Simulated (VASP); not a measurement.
CaGeH4: relaxation of cell and atoms with PBE

The system is CaGeH4.

```xyz
12
Lattice="4.8961 0.0000 0.0000 0.0000 4.8961 0.0000 0.0000 0.0000 6.1886" Properties=species:S:1:pos:R:3 pbc="T T T"
Ca    0.0000    0.0000    0.0000
Ca    2.4481    2.4481    0.0000
Ge    0.0000    0.0000    3.0943
Ge    2.4481    2.4481    3.0943
H     1.7536    4.2017    1.7545
H     0.6945    1.7536    1.7545
H     3.1425    0.6945    1.7545
H     4.2017    3.1425    1.7545
H     1.7536    0.6945    4.4341
H     0.6945    3.1425    4.4341
H     3.1425    4.2017    4.4341
H     4.2017    1.7536    4.4341
```

| Quantity | Value |
| --- | --- |
| Program | VASP 6.6.1 |
| Task | relaxation of cell and atoms |
| Functional | PBE |
| Potentials or basis | VASP PAW PBE potentials, release 64 (Ca_sv, Ge_d, H) |
| Cutoff | 500 eV |
| k mesh | 4 × 4 × 4 |
| Occupations | gaussian, width 0.1 eV |
| Spin | no spin polarisation |
| Dipole correction | no |
| Further INCAR settings | ALGO = Normal; EDIFF = 1e-07; IBRION = 2; EDIFFG = -0.04; NSW = 90; ISIF = 3 |

| Item | Value |
| --- | --- |
| Relaxed volume | 11.57 Å³/atom |
| Relaxed cell | a = 4.981 Å, b = 4.981 Å, c = 5.597 Å, α = 90.00°, β = 90.00°, γ = 90.00° |
| Space group after relaxing (to 0.1 Å) | P4/nbm (No. 125) |
| Energy gained by relaxing | 164.1 meV/atom |
| Ionic steps | 11 |
| Pressure after relaxing | 0.0 GPa |
| Largest force after relaxing | 0.020 eV/Å |
| Band gap on the k mesh | zero (bands 28 and 29 overlap by 1.41 eV) |

Forces on the atoms (eV/Å):
```
Ca   0.000  0.000  0.000
Ca   0.000  0.000  0.000
Ge   0.000  0.000  0.000
Ge   0.000  0.000  0.000
H    0.003  0.003 -0.020
H   -0.003  0.003 -0.020
H   -0.003 -0.003 -0.020
H    0.003 -0.003 -0.020
H    0.003 -0.003  0.020
H   -0.003 -0.003  0.020
H   -0.003  0.003  0.020
H    0.003  0.003  0.020
```

Stress tensor (GPa, compression positive):
```
 0.10  0.00  0.00
 0.00  0.10  0.00
 0.00  0.00 -0.33
```

Step by step:
```
step  energy change (eV)  largest force (eV/Å)  pressure (GPa)  volume (Å³)
   1              0.0000                0.6812           -6.04       148.35
   2             -0.7389                0.6150           -3.49       138.48
   3             -1.0980                0.5385            0.32       129.29
   4             -1.1146                0.5205            1.86       126.29
   5             -1.2760                0.4654            1.80       127.16
   6             -1.6541                0.2882            1.66       129.77
   7             -1.9543                0.0180            1.10       135.09
   8             -1.9600                0.0151            1.02       135.78
   9             -1.9610                0.0243            0.95       136.24
  10             -1.9624                0.0227           -0.87       141.31
  11             -1.9689                0.0199           -0.04       138.86
```

Final structure:
```xyz
12
Lattice="4.9811 0.0000 0.0000 0.0000 4.9811 0.0000 0.0000 0.0000 5.5969" Properties=species:S:1:pos:R:3 pbc="T T T"
Ca    0.0000    0.0000    0.0000
Ca    2.4905    2.4905    0.0000
Ge    0.0000    0.0000    2.7984
Ge    2.4905    2.4905    2.7984
H     1.4163    3.9068    1.5756
H     1.0742    1.4163    1.5756
H     3.5647    1.0742    1.5756
H     3.9068    3.5647    1.5756
H     1.4163    1.0742    4.0213
H     1.0742    3.5647    4.0213
H     3.5647    3.9068    4.0213
H     3.9068    1.4163    4.0213
```

Levels at points of the mesh, in eV from the Fermi level:
| k point | band 24 | band 25 | band 26 | band 27 | band 28 | band 29 | band 30 | band 31 | band 32 | band 33 |
| --- | --- | --- | --- | --- | --- | --- | --- | --- | --- | --- |
| (0.00, 0.00, 0.00) | -2.74 | -2.74 | -2.27 | -1.96 | -0.87 | 0.26 | 1.84 | 1.95 | 1.95 | 3.60 |
| (0.50, 0.00, 0.00) | -3.97 | -2.97 | -2.97 | -1.60 | -1.60 | 1.10 | 1.10 | 1.99 | 1.99 | 2.72 |
| (0.50, 0.50, 0.00) | -3.66 | -3.36 | -3.36 | -0.98 | -0.98 | 2.26 | 2.26 | 2.88 | 2.88 | 3.81 |
| (0.00, 0.00, 0.50) | -2.36 | -2.36 | -1.35 | -1.32 | -1.31 | 0.24 | 0.64 | 1.24 | 1.45 | 1.45 |
| (0.50, 0.00, 0.50) | -4.02 | -2.78 | -2.78 | -1.70 | -1.70 | 0.48 | 0.48 | 3.31 | 3.31 | 3.36 |
| (0.50, 0.50, 0.50) | -4.82 | -3.22 | -3.22 | 0.80 | 0.80 | 1.10 | 1.10 | 2.18 | 2.18 | 2.85 |

Run time: 9.9 min on 1 thread of Intel(R) Xeon(R) 6975P-C (Granite Rapids), on a shared host, peak memory 0.29 GiB.
